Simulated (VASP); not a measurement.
# Ga16CuN16 (a cell with a defect) in VASP: further runs

The runs below take Ga16CuN16 (a cell with a defect) through single point, with PBE.

Program: VASP 6.6.1. These are calculated values, not measurements. Logs are shortened: lines on timing, memory, paths and dates and some standing lists are left out, and cuts for length are marked.

### Step 1. The cell of the first run

The cell holds a defect, 33 atoms: a = 6.437 Å, b = 6.437 Å, c = 10.487 Å, α = 90.00°, β = 90.00°, γ = 120.00°.

### Step 2. Single point, PBE

The input, INCAR:

```
SYSTEM = Ga16CuN16
PREC = Accurate
ENCUT = 520
EDIFF = 1E-6
ISMEAR = -1
SIGMA = 0.01
LREAL = Auto
LASPH = .True.
NELM = 100
ALGO = Normal
ISIF = 2
LWAVE = .False.
LCHARG = .False.
GGA = PE
NELECT = 298.0
NBANDS = 172
```

The input, KPOINTS:

```
Automatic mesh
0
Gamma
  1 1 1
  0.25 0.25 0.25
```

The input, POSCAR:

```
Ga16CuN16
1.0
    6.4372426900      0.0000000000      0.0000000000
   -3.2186213500      5.5748157000      0.0000000000
    0.0000000000      0.0000000000     10.4870679900
Ga N Cu
16 16 1
Direct
    0.3412218932      0.1676945123      0.2527557753
    0.1646649642      0.3307476156      0.5000020983
    0.3359128502      0.1664257708      0.7489121847
    0.1805855617      0.3643637941      0.9925454865
    0.3353899124      0.6650528375      0.2581904687
    0.1648098342      0.8362201104      0.4998286466
    0.3348324555      0.6660117930      0.7330003970
    0.1793677687      0.8199392134      0.9942031471
    0.8325436911      0.1679522787      0.2531248012
    0.6662340415      0.3344264816      0.5008130971
    0.8341063729      0.1665698114      0.7485244691
    0.6660489142      0.3337731864      1.0020239222
    0.8329689676      0.6594573162      0.2529523030
    0.6701772867      0.8362269267      0.5000211694
    0.8343477743      0.6647150685      0.7486257367
    0.6371080930      0.8195752552      0.9929386374
    0.3338488175      0.1678202564      0.4385058821
    0.1716696364      0.3369679109      0.1876862057
    0.3364293822      0.1705294042      0.9388021523
    0.1660667161      0.3292110625      0.6877080426
    0.3335738504      0.6674717516      0.4434670400
    0.1709674651      0.8295868866      0.1890421614
    0.3329123116      0.6692701967      0.9226799148
    0.1663968891      0.8347133341      0.6876331885
    0.8332160040      0.1678046505      0.4388381008
    0.6688314401      0.3319105240      0.1892763546
    0.8320586560      0.1696398681      0.9377490457
    0.6678003624      0.3328838297      0.6882872321
    0.8331793338      0.6670096735      0.4386267930
    0.6638004634      0.8289088373      0.1878450680
    0.8310356640      0.6643385538      0.9387186208
    0.6717950110      0.8348023057      0.6877523829
   -0.0008890149      0.0030696979      0.0696425350
```

Potentials or basis: VASP PAW PBE potentials, release 64 (Ga_d, N, Cu).

Run with:

```
$ cat potpaw_PBE.64/Ga_d/POTCAR potpaw_PBE.64/N/POTCAR potpaw_PBE.64/Cu/POTCAR > POTCAR
$ mpirun -np 1 vasp_std > vasp.out
```

OUTCAR:

```text
SYSTEM = Ga16CuN16
   PREC = Accurate
   ENCUT = 520
   EDIFF = 1E-6
   ISMEAR = -1
   LREAL = Auto
   LASPH = .True.
   NELM = 100
   ISIF = 2
   GGA = PE
   NELECT = 298.0

 ion  position               nearest neighbor table
   1  0.341  0.168  0.253-  26 1.94  17 1.95  22 2.00  18 2.01  33 2.71
   2  0.165  0.331  0.500-  25 1.96  17 1.96  20 1.97  21 1.97
   3  0.336  0.166  0.749-  28 1.96  24 1.96  20 1.96  19 1.99
   4  0.181  0.364  0.993-  23 1.85  27 2.03  19 2.03  18 2.05  33 2.17
   5  0.335  0.665  0.258-  21 1.94  22 1.97  18 1.97  30 1.97
   6  0.165  0.836  0.500-  29 1.96  17 1.96  24 1.97  21 1.97
   7  0.335  0.666  0.733-  20 1.94  32 1.94  24 1.94  23 1.99
   8  0.179  0.820  0.994-  23 1.85  31 2.03  19 2.04  22 2.05  33 2.17
   9  0.833  0.168  0.253-  26 1.95  25 1.95  30 2.01  18 2.01  33 2.67
  10  0.666  0.334  0.501-  17 1.96  29 1.97  28 1.97  25 1.97
  11  0.834  0.167  0.749-  32 1.96  20 1.96  28 1.96  27 1.98
  12  0.666  0.334  0.002-  19 1.95  31 1.96  27 1.96  26 1.96
  13  0.833  0.659  0.253-  26 1.94  29 1.95  22 2.00  30 2.01  33 2.71
  14  0.670  0.836  0.500-  25 1.96  29 1.96  21 1.97  32 1.97
  15  0.834  0.665  0.749-  28 1.96  24 1.96  32 1.96  31 1.99
  16  0.637  0.820  0.993-  23 1.85  31 2.03  27 2.04  30 2.05  33 2.17
  17  0.334  0.168  0.439-   1 1.95   6 1.96   2 1.96  10 1.96
  18  0.172  0.337  0.188-   5 1.97   1 2.01   9 2.01   4 2.05  33 2.24
  19  0.336  0.171  0.939-  12 1.95   3 1.99   4 2.03   8 2.04
  20  0.166  0.329  0.688-   7 1.94  11 1.96   3 1.96   2 1.97
  21  0.334  0.667  0.443-   5 1.94  14 1.97   2 1.97   6 1.97
  22  0.171  0.830  0.189-   5 1.97   1 2.00  13 2.00   8 2.05
  23  0.333  0.669  0.923-  16 1.85   4 1.85   8 1.85   7 1.99
  24  0.166  0.835  0.688-   7 1.94   3 1.96  15 1.96   6 1.97
  25  0.833  0.168  0.439-   9 1.95   2 1.96  14 1.96  10 1.97
  26  0.669  0.332  0.189-   1 1.94  13 1.94   9 1.95  12 1.96
  27  0.832  0.170  0.938-  12 1.96  11 1.98   4 2.03  16 2.04
  28  0.668  0.333  0.688-  15 1.96   3 1.96  11 1.96  10 1.97
  29  0.833  0.667  0.439-  13 1.95   6 1.96  14 1.96  10 1.97
  30  0.664  0.829  0.188-   5 1.97  13 2.01   9 2.01  16 2.05  33 2.24
  31  0.831  0.664  0.939-  12 1.96  15 1.99   8 2.03  16 2.03
  32  0.672  0.835  0.688-   7 1.94  11 1.96  15 1.96  14 1.97
  33  0.999  0.003  0.070-   4 2.17  16 2.17   8 2.17  18 2.24  30 2.24   9 2.67   1 2.71  13 2.71

  LATTYP: Found a hexagonal cell.
 ALAT       =     6.4372426900
 C/A-ratio  =     1.6291242221

  Lattice vectors:

 A1 = (   6.4372426900,   0.0000000000,   0.0000000000)
 A2 = (  -3.2186213500,   5.5748157000,   0.0000000000)
 A3 = (   0.0000000000,   0.0000000000,  10.4870679900)

Analysis of symmetry for initial positions (statically):
=====================================================================
 Subroutine PRICEL returns:
 Original cell was already a primitive cell.

 Routine SETGRP: Setting up the symmetry group for a
 hexagonal supercell.

 Subroutine GETGRP returns: Found  1 space group operations
 (whereof  1 operations were pure point group operations)
 out of a pool of 24 trial point group operations.

The static configuration has the point symmetry C_1 .

Analysis of symmetry for dynamics (positions and initial velocities):
=====================================================================
 Subroutine PRICEL returns:
 Original cell was already a primitive cell.

 Routine SETGRP: Setting up the symmetry group for a
 hexagonal supercell.

 Subroutine GETGRP returns: Found  1 space group operations
 (whereof  1 operations were pure point group operations)
 out of a pool of 24 trial point group operations.

The dynamic configuration has the point symmetry C_1 .

 Subroutine INISYM returns: Found  1 space group operations
 (whereof  1 operations are pure point group operations),
 and found     1 'primitive' translations

----------------------------------------------------------------------------------------

                                     Primitive cell

  volume of cell :     376.3436

  direct lattice vectors                    reciprocal lattice vectors
     6.437242690  0.000000000  0.000000000     0.155346015  0.089689064  0.000000000
    -3.218621350  5.574815700  0.000000000     0.000000000  0.179378127  0.000000000
     0.000000000  0.000000000 10.487067990     0.000000000  0.000000000  0.095355537

  length of vectors
     6.437242690  6.437242693 10.487067990     0.179378127  0.179378127  0.095355537

  position of ions in fractional coordinates (direct lattice)
     0.341221893  0.167694512  0.252755775
     0.164664964  0.330747616  0.500002098
     0.335912850  0.166425771  0.748912185
     0.180585562  0.364363794  0.992545486
     0.335389912  0.665052837  0.258190469
     0.164809834  0.836220110  0.499828647
[... 25 lines left out ...]
     0.671795011  0.834802306  0.687752383
     0.999110985  0.003069698  0.069642535

  ion indices of the primitive-cell ions
   primitive index   ion index
                 1           1
                 2           2
                 3           3
                 4           4
                 5           5
                 6           6
[... 25 lines left out ...]
                32          32
                33          33

----------------------------------------------------------------------------------------

 KPOINTS: Automatic mesh

Automatic generation of k-mesh.
 Grid dimensions read from file:
 generate k-points for:    1    1    1

 Generating k-lattice:

  Cartesian coordinates                     Fractional coordinates (reciprocal lattice)
     0.155346015  0.089689064  0.000000000     1.000000000 -0.000000000  0.000000000
     0.000000000  0.179378127  0.000000000     0.000000000  1.000000000  0.000000000
     0.000000000  0.000000000  0.095355537     0.000000000  0.000000000  1.000000000

  Length of vectors
     0.179378127  0.179378127  0.095355537

  Shift w.r.t. Gamma in fractional coordinates (k-lattice)
     0.250000000  0.250000000  0.250000000

 Subroutine IBZKPT returns following result:
 ===========================================

 Found      6 irreducible k-points:

 Following reciprocal coordinates:
            Coordinates               Weight
  0.250000  0.250000  0.250000      2.000000
 -0.250000  0.500000  0.250000      2.000000
  0.500000  0.250000  0.250000      2.000000
 -0.250000 -0.250000  0.250000      2.000000
  0.250000  0.500000  0.250000      2.000000
  0.500000 -0.250000  0.250000      2.000000
   k-points           NKPTS =      6   k-points in BZ     NKDIM =      6   number of bands    NBANDS=    172
   number of dos      NEDOS =    301   number of ions     NIONS =     33
   total plane-waves  NPLWV = 184320
   dimension x,y,z NGX =    48 NGY =   48 NGZ =   80
   dimension x,y,z NGXF=    96 NGYF=   96 NGZF=  160
   ions per type =              16  16   1
   NGX,Y,Z   is equivalent  to a cutoff of  12.40, 12.40, 12.68 a.u.
   NGXF,Y,Z  is equivalent  to a cutoff of  24.79, 24.79, 25.36 a.u.
 SYSTEM =  Ga16CuN16
   PREC   = accura    normal or accurate (medium, high low for compatibility)
   ISTART =      0    job   : 0-new  1-cont  2-samecut
   ICHARG =      2    charge: 1-file 2-atom 10-const
   ISPIN  =      1    spin polarized calculation?
   LNONCOLLINEAR =      F non collinear calculations
   LSORBIT =      F    spin-orbit coupling
   LASPH  =      T    aspherical Exc in radial PAW
   ENCUT  =  520.0 eV  38.22 Ry    6.18 a.u.  11.97 11.97 19.50*2*pi/ulx,y,z
   NELM   =    100;   NELMIN=  2; NELMDL= -5     # of ELM steps
   EDIFF  = 0.1E-05   stopping-criterion for ELM
   LREAL  =      T    real-space projection
   EDIFFG = 0.1E-04   stopping-criterion for IOM
   NSW    =      0    number of steps for IOM
   IBRION =     -1    ionic relax: 0-MD 1-quasi-New 2-CG
   NFREE  =      0    steps in history (QN), initial steepest desc. (CG)
   ISIF   =      2    stress and relaxation
   ISYM   =      2    0-nonsym 1-usesym 2-fastsym
   POTIM  = 0.5000    time-step for ionic-motion
   TEBEG  =    0.0;   TEEND  =   0.0 temperature during run
   PSTRESS=    0.0 pullay stress
   NELECT =     298.0000    total number of electrons
   NUPDOWN=      -1.0000    fix difference up-down
   EMIN   =  10.00;   EMAX   =-10.00  energy-range for DOS
   EFERMI =   0.00;   METHOD = LEGACY
   ISMEAR =    -1;   SIGMA  =   0.01  broadening in eV -4-tet -1-fermi 0-gaus
   EFERMI_NEDOS =   21; number of points for ismear=-14 and -15
   IALGO  =     38    algorithm
   IMIX   =      4    mixing-type and parameters
     AMIX     =   0.40;   BMIX     =  1.00
     AMIX_MAG =   1.60;   BMIX_MAG =  1.00
  volume/ion in A,a.u.               =      11.40        76.96
  Fermi-wavevector in a.u.,A,eV,Ry     =   1.514556  2.862096 31.210143  2.293881
  Thomas-Fermi vector in A             =   2.624198
   LORBIT       =      0    0 simple, 1 ext, 2 COOP (PROOUT), +10 PAW based schemes
   GGA     = PE    functional components
   LHFCALC =     F    Hartree Fock is set to
   AEXX    =    0.0000 exact exchange contribution
   IVDW    =     0    specifies the selected vdW correction
   LEPSILON=     F    determine dielectric tensor
   LRPA    =     F    only Hartree local field effects (RPA)
 non-spin polarized calculation
  energy-cutoff  :      520.00
  volume of cell :      376.34
 maximum number of plane-waves:     10144
   NGX = 23   NGY = 23   NGZ = 39

 number of electron     297.9999949 magnetization

 Free energy of the ion-electron system (eV)
  ---------------------------------------------------
  ext. energy  EPLUGINS =         0.00000000
  ---------------------------------------------------
  free energy    TOTEN  =      -203.97193323 eV

  energy without entropy =     -203.97193323  energy(sigma->0) =     -203.97193323

 E-fermi :   5.9089     XC(G=0): -11.7005

 val. band max:        5.6042055252   @ k =   0.2500   0.5000   0.2500
 cond. band min:       8.9995299801   @ k =   0.5000  -0.2500   0.2500
 fundamental gap:      3.3953244549
 Fermi energy:         5.9089306421

 k-point     1 :       0.2500    0.2500    0.2500
  band No.  band energies     occupation
      1     -10.9853      2.00000
      2     -10.0253      2.00000
      3      -9.8147      2.00000
      4      -9.7864      2.00000
      5      -9.7198      2.00000
      6      -9.6404      2.00000
[... 153 lines left out ...]
    160      11.1380      0.00000
    161      11.2758      0.00000
[... 818 lines left out ...]
    160      11.1128      0.00000
    161      11.2829      0.00000
 [bands above 161 left out]

------------------------ aborting loop because EDIFF is reached ----------------------------------------

  FORCE on cell =-STRESS in cart. coord.  units (eV):
  Direction    XX          YY          ZZ          XY          YZ          ZX
  --------------------------------------------------------------------------------------
  -------------------------------------------------------------------------------------
  Total        0.4754583      0.4734802      1.9157898      0.0460676      0.0314392      0.0990378
  in kB        2.0241307      2.0157095      8.1559389      0.1961200      0.1338435      0.4216258
  external PRESSURE =       4.0652597 kB  Pullay stress =       0.0000000 kB

 VOLUME and BASIS-vectors are now :
 -----------------------------------------------------------------------------
  energy-cutoff  :      520.00
  volume of cell :      376.34
      direct lattice vectors                 reciprocal lattice vectors
     6.437242690  0.000000000  0.000000000     0.155346015  0.089689064  0.000000000
    -3.218621350  5.574815700  0.000000000     0.000000000  0.179378127  0.000000000
     0.000000000  0.000000000 10.487067990     0.000000000  0.000000000  0.095355537

 POSITION                                       TOTAL-FORCE (eV/Angst)
 -----------------------------------------------------------------------------------
      1.65678      0.93487      2.65067         0.004012      0.091306      0.053545
     -0.00456      1.84386      5.24356         0.062496      0.002698     -0.036094
      1.62669      0.92779      7.85389        -0.047649      0.030164     -0.034479
     -0.01028      2.03126     10.40889         0.080393     -0.195761     -0.393046
      0.01843      3.70755      2.70766        -0.005176      0.010599     -0.193453
     -1.63056      4.66177      5.24174         0.065743     -0.037220     -0.018533
[... 25 lines left out ...]
      1.63759      4.65387      7.21251        -0.017039     -0.028561     -0.021063
      6.42164      0.01711      0.73035         0.031326     -0.021297      1.978082
 -----------------------------------------------------------------------------------
    total drift:                               -0.015982     -0.001648     -0.002812

  FREE ENERGIE OF THE ION-ELECTRON SYSTEM (eV)
  ---------------------------------------------------
  free  energy   TOTEN  =      -203.9719332250 eV

  energy  without entropy=     -203.9719332250  energy(sigma->0) =     -203.97193323
```

Run time: 29 min. Hardware: 1 thread of AMD EPYC 7R43 (Zen 3), shared host; peak memory 0.54 GiB.

What came out:

```yaml
Free_energy: -203.9719 eV
Largest_force: 1.978 eV/Å
```

Forces in eV/Å, atoms in the order of the input:
```
Ga   0.004  0.091  0.054
Ga   0.062  0.003 -0.036
Ga  -0.048  0.030 -0.034
Ga   0.080 -0.196 -0.393
Ga  -0.005  0.011 -0.193
Ga   0.066 -0.037 -0.019
Ga  -0.048  0.039  0.044
Ga  -0.099  0.109 -0.417
Ga  -0.106  0.070  0.035
Ga   0.049 -0.022  0.002
Ga  -0.041  0.033 -0.067
Ga   0.046  0.012 -0.087
Ga  -0.070 -0.048  0.037
Ga   0.034 -0.050 -0.037
Ga  -0.037  0.036 -0.013
Ga   0.227  0.088 -0.390
N    0.008 -0.007  0.010
N   -0.067 -0.019 -0.008
N   -0.039 -0.119 -0.079
N    0.016  0.015 -0.010
N    0.002 -0.007 -0.081
N   -0.027  0.011 -0.158
N   -0.020 -0.023  0.036
N   -0.014 -0.004 -0.022
N   -0.006 -0.006 -0.014
N   -0.004 -0.001 -0.063
N    0.008 -0.050  0.027
N   -0.001 -0.005  0.005
N    0.003 -0.008  0.013
N   -0.018  0.064 -0.016
N    0.029  0.037 -0.084
N   -0.017 -0.029 -0.021
Cu   0.031 -0.021  1.978
```

Levels at points of the mesh, in eV from the Fermi level:
```tsv
k point	band 147	band 148	band 149	band 150	band 151	band 152
(0.25, 0.25, 0.25)	-1.14	-0.46	-0.34	3.11	3.82	3.94
```

Caveat: the k points lie up to 0.56 Å⁻¹ apart; the cell carries a net charge on a neutralising background, which shifts energy and pressure; the cell is charged against a uniform background, so pressure and absolute levels hang on convention.

### Step 3. Single point, PBE

The input, INCAR:

```
  ALGO = Normal
  EDIFF = 1E-6
  ENCUT = 520
  GGA = PE
  ISIF = 2
  ISMEAR = -1
  LASPH = T
  LCHARG = F
  LREAL = Auto
  LWAVE = F
  NBANDS = 172
  NELECT = 298.0
  NELM = 100
  PREC = Accurate
  SIGMA = 0.01
```

KPOINTS is that of step 2.

The input, POSCAR:

```
Ga16CuN16
1.0
    6.4372426900      0.0000000000      0.0000000000
   -3.2186213500      5.5748157000      0.0000000000
    0.0000000000      0.0000000000     10.4870679900
Ga N Cu
16 16 1
Direct
    0.3386157317      0.1663726749      0.2506459386
    0.1641952176      0.3296220178      0.4994219552
    0.3365289520      0.1666507110      0.7485908366
    0.1878752531      0.3779672932      1.0022704163
    0.3354484852      0.6650888925      0.2613622800
    0.1645218124      0.8366768071      0.4993013305
    0.3348728557      0.6657974361      0.7309917326
    0.1855097211      0.8127716222      1.0035745940
    0.8345070100      0.1660201969      0.2505450525
    0.6664808544      0.3343077333      0.4991959626
    0.8340848260      0.1667432701      0.7482226689
    0.6662458803      0.3334808001      1.0031241344
    0.8342774980      0.6620983004      0.2508232046
    0.6713443693      0.8367702631      0.4994805035
    0.8342797279      0.6641688621      0.7483006697
    0.6233460131      0.8117256683      1.0022812868
    0.3337362707      0.1676625830      0.4370783144
    0.1729473852      0.3389163161      0.1891288396
    0.3404200610      0.1731162162      0.9383384383
    0.1659599417      0.3286514028      0.6872479521
    0.3337390995      0.6674468180      0.4448856443
    0.1720031302      0.8285777053      0.1905114949
    0.3326954546      0.6693189875      0.9204050178
    0.1663157785      0.8348046376      0.6872144823
    0.8335428404      0.1676119984      0.4372569153
    0.6691537475      0.3317175131      0.1893329005
    0.8307757740      0.1717102504      0.9378672866
    0.6679813502      0.3327645432      0.6873988046
    0.8334480314      0.6672593679      0.4372203941
    0.6616714220      0.8276318444      0.1892664377
    0.8296474598      0.6609569174      0.9384910072
    0.6723051699      0.8350191738      0.6874101519
   -0.0010650267      0.0021686816      0.0103854576
```

Potentials or basis: VASP PAW PBE potentials, release 64 (Ga_d, N, Cu).

Run with:

```
$ cat potpaw_PBE.64/Ga_d/POTCAR potpaw_PBE.64/N/POTCAR potpaw_PBE.64/Cu/POTCAR > POTCAR
$ mpirun -np 1 vasp_std > vasp.out
```

Wall time 27 min (1 thread of AMD EPYC 7R43 (Zen 3), shared host); peak memory 0.54 GiB.

Results (log left out):

| Item | Value |
| --- | --- |
| Free energy | -203.1040 eV |
| Largest force | 0.177 eV/Å |

Forces in eV/Å, atoms in the order of the input:
```
Ga  -0.058  0.066 -0.009
Ga   0.064 -0.011 -0.014
Ga  -0.046  0.029 -0.019
Ga   0.064  0.040 -0.013
Ga   0.004  0.001 -0.027
Ga   0.045 -0.030 -0.002
Ga  -0.046  0.039  0.011
Ga   0.164 -0.027 -0.062
Ga  -0.037  0.030 -0.021
Ga   0.047 -0.020 -0.014
Ga  -0.044  0.041 -0.005
Ga   0.042  0.017  0.016
Ga  -0.081  0.020 -0.007
Ga   0.051 -0.041 -0.015
Ga  -0.041  0.039  0.002
Ga  -0.018 -0.027  0.026
N    0.005 -0.012  0.016
N   -0.067 -0.006  0.058
N   -0.016 -0.105  0.019
N    0.015  0.008  0.020
N   -0.003 -0.008  0.006
N    0.004 -0.009 -0.056
N   -0.026 -0.011  0.027
N   -0.023  0.008  0.016
N    0.002 -0.015 -0.023
N   -0.011 -0.003 -0.008
N   -0.058 -0.001  0.011
N   -0.004  0.001  0.017
N    0.005 -0.001  0.017
N   -0.019  0.053  0.038
N    0.018 -0.036 -0.017
N   -0.001 -0.033  0.011
Cu   0.071  0.005  0.002
```

Levels at points of the mesh, in eV from the Fermi level:
| k point | band 147 | band 148 | band 149 | band 150 | band 151 | band 152 |
| --- | --- | --- | --- | --- | --- | --- |
| (0.25, 0.25, 0.25) | -0.73 | -0.54 | -0.32 | 3.35 | 3.99 | 4.17 |

Caveat: the k points lie up to 0.56 Å⁻¹ apart; the cell carries a net charge on a neutralising background, which shifts energy and pressure; the cell is charged against a uniform background, so pressure and absolute levels hang on convention.
